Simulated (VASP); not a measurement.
A run of VASP 6.6.1:

Contents of INCAR:

```
SYSTEM = CdTe
ALGO = Normal
EDIFF = 1E-6
ENCUT = 400
GGA = PS
GGA_COMPAT = .FALSE.
ISIF = 2
ISMEAR = -1
LASPH = .TRUE.
LCHARG = .FALSE.
LREAL = .FALSE.
LWAVE = .FALSE.
NBANDS = 26
NELM = 120
PREC = Accurate
SIGMA = 0.05
```

Contents of KPOINTS:

```
k-points
0
G
  6 6 4
  0 0 0
```

POSCAR

```
CdTe
1.0
    3.2446380000      3.2446380000      0.0000000000
   -3.2446380000      3.2446380000      0.0000000000
    0.0000000000      0.0000000000      6.4892770000
Cd Te
2 2
Direct
    0.0000000000      0.0000000000      0.0000000000
    0.5000000000      0.5000000000      0.5000000000
    0.5000000000      0.0000000000      0.2500000000
    0.0000000000      0.5000000000      0.7500000000
```

Potentials or basis: VASP PAW PBE potentials, release 64 (Cd, Te).

Launch:

```bash
$ cat potpaw_PBE.64/Cd/POTCAR potpaw_PBE.64/Te/POTCAR > POTCAR
$ mpirun -np 1 vasp_std > vasp.out
```

Hardware: 1 thread of Intel(R) Xeon(R) Processor (Emerald Rapids), with other jobs on the host.

Estimate the wall time of this run.

Run time: 54 s on 1 thread of Intel(R) Xeon(R) Processor (Emerald Rapids), with other jobs on the host, peak memory 0.22 GiB. Counts: scf iterations 14, k points 30.
